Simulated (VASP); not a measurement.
Here is a VASP 6.6.1 calculation.

Contents of INCAR:

```
PREC = Accurate
ENCUT = 520
EDIFF = 1E-8
ISMEAR = -1
SIGMA = 0.01
LREAL = Auto
LASPH = T
NELM = 80
ALGO = Normal
ISIF = 2
LWAVE = F
LCHARG = F
GGA = PE
LEFG = T
NELECT = 426.0
NBANDS = 246
LUSENCCL = F
```

File KPOINTS:

```
Automatic mesh
0
Gamma
  2 2 2
```

File POSCAR:

```
Ca26SbO27
1.0
    0.0000000000      7.2195000000      7.2195000000
    7.2195000000      0.0000000000      7.2195000000
    7.2195000000      7.2195000000      0.0000000000
Sb Ca O
1 26 27
Direct
    0.0000000000      0.0000000000      0.0000000000
    0.0000000000      0.0000000000      0.3333333333
    0.0000000000      0.0000000000      0.6666666667
    0.0000000000      0.3333333333      0.0000000000
    0.0000000000      0.3333333333      0.3333333333
    0.0000000000      0.3333333333      0.6666666667
    0.0000000000      0.6666666667      0.0000000000
    0.0000000000      0.6666666667      0.3333333333
    0.0000000000      0.6666666667      0.6666666667
    0.3333333333      0.0000000000      0.0000000000
    0.3333333333      0.0000000000      0.3333333333
    0.3333333333      0.0000000000      0.6666666667
    0.3333333333      0.3333333333      0.0000000000
    0.3333333333      0.3333333333      0.3333333333
    0.3333333333      0.3333333333      0.6666666667
    0.3333333333      0.6666666667      0.0000000000
    0.3333333333      0.6666666667      0.3333333333
    0.3333333333      0.6666666667      0.6666666667
    0.6666666667      0.0000000000      0.0000000000
    0.6666666667      0.0000000000      0.3333333333
    0.6666666667      0.0000000000      0.6666666667
    0.6666666667      0.3333333333      0.0000000000
    0.6666666667      0.3333333333      0.3333333333
    0.6666666667      0.3333333333      0.6666666667
    0.6666666667      0.6666666667      0.0000000000
    0.6666666667      0.6666666667      0.3333333333
    0.6666666667      0.6666666667      0.6666666667
    0.1666666667      0.1666666667      0.1666666667
    0.1666666667      0.1666666667      0.5000000000
    0.1666666667      0.1666666667      0.8333333333
    0.1666666667      0.5000000000      0.1666666667
    0.1666666667      0.5000000000      0.5000000000
    0.1666666667      0.5000000000      0.8333333333
    0.1666666667      0.8333333333      0.1666666667
    0.1666666667      0.8333333333      0.5000000000
    0.1666666667      0.8333333333      0.8333333333
    0.5000000000      0.1666666667      0.1666666667
    0.5000000000      0.1666666667      0.5000000000
    0.5000000000      0.1666666667      0.8333333333
    0.5000000000      0.5000000000      0.1666666667
    0.5000000000      0.5000000000      0.5000000000
    0.5000000000      0.5000000000      0.8333333333
    0.5000000000      0.8333333333      0.1666666667
    0.5000000000      0.8333333333      0.5000000000
    0.5000000000      0.8333333333      0.8333333333
    0.8333333333      0.1666666667      0.1666666667
    0.8333333333      0.1666666667      0.5000000000
    0.8333333333      0.1666666667      0.8333333333
    0.8333333333      0.5000000000      0.1666666667
    0.8333333333      0.5000000000      0.5000000000
    0.8333333333      0.5000000000      0.8333333333
    0.8333333333      0.8333333333      0.1666666667
    0.8333333333      0.8333333333      0.5000000000
    0.8333333333      0.8333333333      0.8333333333
```

Potentials or basis: VASP PAW PBE potentials, release 64 (Sb, Ca_sv, O).

Command:

```sh
$ cat potpaw_PBE.64/Sb/POTCAR potpaw_PBE.64/Ca_sv/POTCAR potpaw_PBE.64/O/POTCAR > POTCAR
$ mpirun -np 1 vasp_std > vasp.out
```

Q: What does it give for the largest force?

A: 0.477 eV/Å.

Forces on the atoms (eV/Å):
```
Sb   0.000  0.000  0.000
Ca   0.337  0.337  0.000
Ca  -0.337 -0.337  0.000
Ca   0.337  0.000  0.337
Ca  -0.007  0.007  0.007
Ca   0.000 -0.337  0.337
Ca  -0.337  0.000 -0.337
Ca   0.000  0.337 -0.337
Ca   0.007 -0.007 -0.007
Ca   0.000  0.337  0.337
Ca   0.007 -0.007  0.007
Ca  -0.337  0.000  0.337
Ca   0.007  0.007 -0.007
Ca  -0.007 -0.007 -0.007
Ca   0.000  0.000  0.332
Ca  -0.337  0.337  0.000
Ca   0.000  0.332  0.000
Ca  -0.332  0.000  0.000
Ca   0.000 -0.337 -0.337
Ca   0.337  0.000 -0.337
Ca  -0.007  0.007 -0.007
Ca   0.337 -0.337  0.000
Ca   0.332  0.000  0.000
Ca   0.000 -0.332  0.000
Ca  -0.007 -0.007  0.007
Ca   0.000  0.000 -0.332
Ca   0.007  0.007  0.007
O   -0.129 -0.129 -0.129
O    0.129  0.129 -0.129
O    0.000  0.000 -0.469
O    0.129 -0.129  0.129
O    0.000 -0.035 -0.035
O    0.035  0.000 -0.035
O    0.000 -0.469  0.000
O    0.035 -0.035  0.000
O    0.469  0.000  0.000
O   -0.129  0.129  0.129
O   -0.035  0.000 -0.035
O    0.000  0.035 -0.035
O   -0.035 -0.035  0.000
O    0.000  0.000  0.000
O    0.035  0.035  0.000
O    0.000 -0.035  0.035
O    0.035  0.000  0.035
O    0.129 -0.129 -0.129
O   -0.469  0.000  0.000
O   -0.035  0.035  0.000
O    0.000  0.469  0.000
O   -0.035  0.000  0.035
O    0.000  0.035  0.035
O   -0.129  0.129 -0.129
O    0.000  0.000  0.469
O   -0.129 -0.129  0.129
O    0.129  0.129  0.129
```

Caveat: the cell carries a net charge on a neutralising background, which shifts energy and pressure; without QUAD_EFG the Cq values of the log hold for a quadrupole moment of 1 mb, not for the nuclei.

The VASP run behind this (54 atoms in its input) took 4.3 min (wall time) on one NVIDIA H100 GPU, with one MPI rank of AMD EPYC 7R13 (Zen 3). The host and GPU were shared with other jobs, which can slow a run.
